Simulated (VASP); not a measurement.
# Mg2Ga2O3 (Cmm2) in VASP: single point with PBE

Aim: the single point of Mg2Ga2O3 with PBE.

Program: VASP 6.6.1. These are calculated values, not measurements. Logs are shortened: lines on timing, memory, paths and dates and some standing lists are left out, and cuts for length are marked.

## (1) The cell of the first run

It takes space group Cmm2 (No. 35, orthorhombic). The conventional cell has a = 6.300 Å, b = 6.963 Å, c = 4.435 Å, α = 90.00°, β = 90.00°, γ = 90.00°. Within 2.7 Å of Mg (site symmetry m) lie 3 O at 2.00 to 2.06 Å. Ga (site symmetry m) has 3 O at 2.02 to 2.07 Å within 2.7 Å. Within 2.7 Å of O (site symmetry 2) lie 2 Mg at 2.06 Å and 2 Ga at 2.07 Å. Within 2.7 Å of O (site symmetry mm2) lie 2 Mg at 2.00 Å and 2 Ga at 2.02 Å.

## (2) Single point, PBE

Contents of INCAR:

```
SYSTEM = Mg2Ga2O3
PREC = Accurate ; ENCUT = 600
EDIFF = 1E-6 ; ISMEAR = 0
SIGMA = 0.15 ; LREAL = .FALSE.
LASPH = .TRUE. ; NELM = 120
ALGO = Normal ; ISIF = 2
LWAVE = .FALSE. ; LCHARG = .TRUE.
GGA = PE ; LELF = .TRUE.
LVHAR = .TRUE. ; NBANDS = 33
GGA_COMPAT = .FALSE.
```

Contents of KPOINTS:

```
Automatic mesh
0
G
  3 3 3
  0 0 0
```

Contents of POSCAR:

```
Mg2Ga2O3
1.0
    3.1501560155     -3.4814180929      0.0000000000
    3.1501560155      3.4814180929      0.0000000000
    0.0000000000      0.0000000000      4.4354650960
Mg Ga O
2 2 3
Direct
    0.2539893152      0.2539893152      0.2621846083
    0.7460106848      0.7460106848      0.2621846083
    0.2675563916      0.7324436084      0.7087839008
    0.7324436084      0.2675563916      0.7087839008
    0.5000000000      0.0000000000      0.0120470011
    0.0000000000      0.0000000000      0.5339689795
    0.0000000000      0.5000000000      0.0120470011
```

Potentials or basis: VASP PAW PBE potentials, release 64 (Mg, Ga_d, O).

Started as:

```sh
$ cat potpaw_PBE.64/Mg/POTCAR potpaw_PBE.64/Ga_d/POTCAR potpaw_PBE.64/O/POTCAR > POTCAR
$ mpirun -np 1 vasp_std > vasp.out
```

OUTCAR:

```text
SYSTEM = Mg2Ga2O3
   PREC = Accurate
   ENCUT = 600
   EDIFF = 1E-6
   ISMEAR = 0
   LREAL = .FALSE.
   LASPH = .TRUE.
   NELM = 120
   ISIF = 2
   GGA = PE

 ion  position               nearest neighbor table
   1  0.254  0.254  0.262-   6 2.00   5 2.06   7 2.06   4 2.99   3 2.99   2 3.10   3 3.16   4 3.16
                             2 3.20   2 3.48   2 3.48
   2  0.746  0.746  0.262-   6 2.00   5 2.06   7 2.06   4 2.99   3 2.99   1 3.10   3 3.16   4 3.16
                             1 3.20   1 3.48   1 3.48
   3  0.268  0.732  0.709-   6 2.02   5 2.07   7 2.07   2 2.99   1 2.99   1 3.16   2 3.16
   4  0.732  0.268  0.709-   6 2.02   5 2.07   7 2.07   2 2.99   1 2.99   1 3.16   2 3.16
   5  0.500  0.000  0.012-   1 2.06   2 2.06   3 2.07   4 2.07
   6  0.000  0.000  0.534-   1 2.00   2 2.00   3 2.02   4 2.02
   7  0.000  0.500  0.012-   1 2.06   2 2.06   3 2.07   4 2.07

  LATTYP: Found a base centered orthorhombic cell.
 ALAT       =     6.3003120310
 B/A-ratio  =     1.1051573559
 C/A-ratio  =     0.7040072101

  Lattice vectors:

 A1 = (   3.1501560155,  -3.4814180929,   0.0000000000)
 A2 = (   3.1501560155,   3.4814180929,   0.0000000000)
 A3 = (   0.0000000000,   0.0000000000,   4.4354650960)

Analysis of symmetry for initial positions (statically):
=====================================================================
 Subroutine PRICEL returns:
 Original cell was already a primitive cell.

 Routine SETGRP: Setting up the symmetry group for a
 base centered orthorhombic supercell.

 Subroutine GETGRP returns: Found  4 space group operations
 (whereof  4 operations were pure point group operations)
 out of a pool of  8 trial point group operations.

The static configuration has the point symmetry C_2v.

Analysis of symmetry for dynamics (positions and initial velocities):
=====================================================================
 Subroutine PRICEL returns:
 Original cell was already a primitive cell.

 Routine SETGRP: Setting up the symmetry group for a
 base centered orthorhombic supercell.

 Subroutine GETGRP returns: Found  4 space group operations
 (whereof  4 operations were pure point group operations)
 out of a pool of  8 trial point group operations.

The dynamic configuration has the point symmetry C_2v.

 Subroutine INISYM returns: Found  4 space group operations
 (whereof  4 operations are pure point group operations),
 and found     1 'primitive' translations

----------------------------------------------------------------------------------------

                                     Primitive cell

  volume of cell :      97.2876

  direct lattice vectors                    reciprocal lattice vectors
     3.150156015 -3.481418093  0.000000000     0.158722297 -0.143619636  0.000000000
     3.150156015  3.481418093  0.000000000     0.158722297  0.143619636  0.000000000
     0.000000000  0.000000000  4.435465096     0.000000000  0.000000000  0.225455500

  length of vectors
     4.695077727  4.695077727  4.435465096     0.214054590  0.214054590  0.225455500

  position of ions in fractional coordinates (direct lattice)
     0.253989315  0.253989315  0.262184608
     0.746010685  0.746010685  0.262184608
     0.267556392  0.732443608  0.708783901
     0.732443608  0.267556392  0.708783901
     0.500000000  1.000000000  0.012047001
     0.000000000  0.000000000  0.533968980
     1.000000000  0.500000000  0.012047001

  ion indices of the primitive-cell ions
   primitive index   ion index
                 1           1
                 2           2
                 3           3
                 4           4
                 5           5
                 6           6
                 7           7

----------------------------------------------------------------------------------------

 KPOINTS: Automatic mesh

Automatic generation of k-mesh.
 Grid dimensions read from file:
 generate k-points for:    3    3    3

 Generating k-lattice:

  Cartesian coordinates                     Fractional coordinates (reciprocal lattice)
     0.052907432 -0.047873212  0.000000000     0.333333333  0.000000000  0.000000000
     0.052907432  0.047873212  0.000000000     0.000000000  0.333333333  0.000000000
     0.000000000  0.000000000  0.075151833     0.000000000  0.000000000  0.333333333

  Length of vectors
     0.071351530  0.071351530  0.075151833

  Shift w.r.t. Gamma in fractional coordinates (k-lattice)
     0.000000000  0.000000000  0.000000000

 Subroutine IBZKPT returns following result:
 ===========================================

 Found      8 irreducible k-points:

 Following reciprocal coordinates:
            Coordinates               Weight
  0.000000  0.000000  0.000000      1.000000
  0.333333 -0.000000  0.000000      4.000000
  0.333333  0.333333  0.000000      2.000000
 -0.333333  0.333333  0.000000      2.000000
  0.000000  0.000000  0.333333      2.000000
  0.333333 -0.000000  0.333333      8.000000
  0.333333  0.333333  0.333333      4.000000
 -0.333333  0.333333  0.333333      4.000000
   k-points           NKPTS =      8   k-points in BZ     NKDIM =      8   number of bands    NBANDS=     33
   number of dos      NEDOS =    301   number of ions     NIONS =      7
   total plane-waves  NPLWV =  57600
   dimension x,y,z NGX =    40 NGY =   40 NGZ =   36
   dimension x,y,z NGXF=    80 NGYF=   80 NGZF=   72
   ions per type =               2   2   3
   NGX,Y,Z   is equivalent  to a cutoff of  14.16, 14.16, 13.49 a.u.
   NGXF,Y,Z  is equivalent  to a cutoff of  28.33, 28.33, 26.99 a.u.
 SYSTEM =  Mg2Ga2O3
   PREC   = accura    normal or accurate (medium, high low for compatibility)
   ISTART =      0    job   : 0-new  1-cont  2-samecut
   ICHARG =      2    charge: 1-file 2-atom 10-const
   ISPIN  =      1    spin polarized calculation?
   LNONCOLLINEAR =      F non collinear calculations
   LSORBIT =      F    spin-orbit coupling
   LASPH  =      T    aspherical Exc in radial PAW
   ENCUT  =  600.0 eV  44.10 Ry    6.64 a.u.   9.38  9.38  8.86*2*pi/ulx,y,z
   NELM   =    120;   NELMIN=  2; NELMDL= -5     # of ELM steps
   EDIFF  = 0.1E-05   stopping-criterion for ELM
   LREAL  =      F    real-space projection
   EDIFFG = 0.1E-04   stopping-criterion for IOM
   NSW    =      0    number of steps for IOM
   IBRION =     -1    ionic relax: 0-MD 1-quasi-New 2-CG
   NFREE  =      0    steps in history (QN), initial steepest desc. (CG)
   ISIF   =      2    stress and relaxation
   ISYM   =      2    0-nonsym 1-usesym 2-fastsym
   POTIM  = 0.5000    time-step for ionic-motion
   TEBEG  =    0.0;   TEEND  =   0.0 temperature during run
   PSTRESS=    0.0 pullay stress
   NELECT =      48.0000    total number of electrons
   NUPDOWN=      -1.0000    fix difference up-down
   EMIN   =  10.00;   EMAX   =-10.00  energy-range for DOS
   EFERMI =   0.00;   METHOD = LEGACY
   ISMEAR =     0;   SIGMA  =   0.15  broadening in eV -4-tet -1-fermi 0-gaus
   EFERMI_NEDOS =   21; number of points for ismear=-14 and -15
   IALGO  =     38    algorithm
   IMIX   =      4    mixing-type and parameters
     AMIX     =   0.40;   BMIX     =  1.00
     AMIX_MAG =   1.60;   BMIX_MAG =  1.00
  volume/ion in A,a.u.               =      13.90        93.79
  Fermi-wavevector in a.u.,A,eV,Ry     =   1.293608  2.444565 22.768292  1.673422
  Thomas-Fermi vector in A             =   2.425243
   LORBIT       =      0    0 simple, 1 ext, 2 COOP (PROOUT), +10 PAW based schemes
   GGA     = PE    functional components
   LHFCALC =     F    Hartree Fock is set to
   AEXX    =    0.0000 exact exchange contribution
   IVDW    =     0    specifies the selected vdW correction
   LEPSILON=     F    determine dielectric tensor
   LRPA    =     F    only Hartree local field effects (RPA)
 non-spin polarized calculation
 Gauss-broadening in eV      SIGMA  =   0.15
  energy-cutoff  :      600.00
  volume of cell :       97.29
 maximum number of plane-waves:      3272
 NGX is ok and might be reduce to    40

 number of electron      48.0000006 magnetization

 Free energy of the ion-electron system (eV)
  ---------------------------------------------------
  ext. energy  EPLUGINS =         0.00000000
  ---------------------------------------------------
  free energy    TOTEN  =       -34.91856302 eV

  energy without entropy =      -34.91191706  energy(sigma->0) =      -34.91524004

 E-fermi :   5.2575     XC(G=0): -10.1460

 val. band max:        4.8264298262   @ k =   0.3333   0.3333   0.3333
 cond. band min:       5.2594942990   @ k =   0.0000   0.0000   0.3333
 fundamental gap:      0.4330644728
 Fermi energy:         5.2575408308

 k-point     1 :       0.0000    0.0000    0.0000
  band No.  band energies     occupation
      1     -15.0482      2.00000
      2     -14.4138      2.00000
      3     -14.3038      2.00000
      4     -10.1249      2.00000
      5     -10.1166      2.00000
      6     -10.1130      2.00000
[... 25 lines left out ...]
     32      12.5292      0.00000
     33      13.2623      0.00000

 k-point     2 :       0.3333   -0.0000    0.0000
  band No.  band energies     occupation
      1     -14.9262      2.00000
      2     -14.4657      2.00000
      3     -14.3640      2.00000
      4     -10.1538      2.00000
      5     -10.0985      2.00000
      6     -10.0783      2.00000
[... 25 lines left out ...]
     32      12.4992      0.00000
     33      12.6896      0.00000
[... 178 lines left out ...]
     32      12.0989      0.00000
     33      12.9955      0.00000

 k-point     8 :      -0.3333    0.3333    0.3333
  band No.  band energies     occupation
      1     -14.7665      2.00000
      2     -14.5450      2.00000
      3     -14.3895      2.00000
      4     -10.1540      2.00000
      5     -10.0936      2.00000
      6     -10.0714      2.00000
[... 25 lines left out ...]
     32      11.7975      0.00000
     33      12.9263      0.00000

------------------------ aborting loop because EDIFF is reached ----------------------------------------

  FORCE on cell =-STRESS in cart. coord.  units (eV):
  Direction    XX          YY          ZZ          XY          YZ          ZX
  --------------------------------------------------------------------------------------
  -------------------------------------------------------------------------------------
  Total       -0.0853650     -0.1889196     -0.3576073      0.0000000      0.0000000      0.0000000
  in kB       -1.4058307     -3.1112162     -5.8892448      0.0000000      0.0000000      0.0000000
  external PRESSURE =      -3.4687639 kB  Pullay stress =       0.0000000 kB

 VOLUME and BASIS-vectors are now :
 -----------------------------------------------------------------------------
  energy-cutoff  :      600.00
  volume of cell :       97.29
      direct lattice vectors                 reciprocal lattice vectors
     3.150156015 -3.481418093  0.000000000     0.158722297 -0.143619636  0.000000000
     3.150156015  3.481418093  0.000000000     0.158722297  0.143619636  0.000000000
     0.000000000  0.000000000  4.435465096     0.000000000  0.000000000  0.225455500

 POSITION                                       TOTAL-FORCE (eV/Angst)
 -----------------------------------------------------------------------------------
      1.60021      0.00000      1.16291        -0.014242      0.000000     -0.047001
      4.70010      0.00000      1.16291         0.014242      0.000000     -0.047001
      3.15016      1.61847      3.14379        -0.000000     -0.020403      0.021411
      3.15016     -1.61847      3.14379        -0.000000      0.020403      0.021411
      1.57508     -1.74071      0.05343         0.000000      0.000000      0.049379
      0.00000      0.00000      2.36840         0.000000      0.000000     -0.047580
      1.57508      1.74071      0.05343        -0.000000      0.000000      0.049379
 -----------------------------------------------------------------------------------
    total drift:                                0.000000      0.000000     -0.001505

  FREE ENERGIE OF THE ION-ELECTRON SYSTEM (eV)
  ---------------------------------------------------
  free  energy   TOTEN  =       -34.9185630182 eV

  energy  without entropy=      -34.9119170610  energy(sigma->0) =      -34.91524004
```

Run time: 38 s. Hardware: 1 thread of Intel Xeon 8481C, shared host; peak memory 0.23 GiB.

Results:

* Free energy: -34.9186 eV
* Pressure: -0.3 GPa
* Largest force: 0.049 eV/Å
* Band gap on the k mesh: zero (bands 24 and 25 overlap by 0.48 eV)

Forces in eV/Å, atoms in the order of the input:
```
Mg  -0.014  0.000 -0.047
Mg   0.014  0.000 -0.047
Ga   0.000 -0.020  0.021
Ga   0.000  0.020  0.021
O    0.000  0.000  0.049
O    0.000  0.000 -0.048
O    0.000  0.000  0.049
```

Levels at points of the mesh, in eV from the Fermi level:
| k point | band 22 | band 23 | band 24 | band 25 | band 26 | band 27 |
| --- | --- | --- | --- | --- | --- | --- |
| (0.00, 0.00, 0.00) | -4.46 | -4.27 | 0.48 | 0.64 | 0.68 | 1.19 |

Caveat: the k points lie up to 0.47 Å⁻¹ apart.

The gap in the log of VASP goes by the Fermi energy; the results here count the filled bands.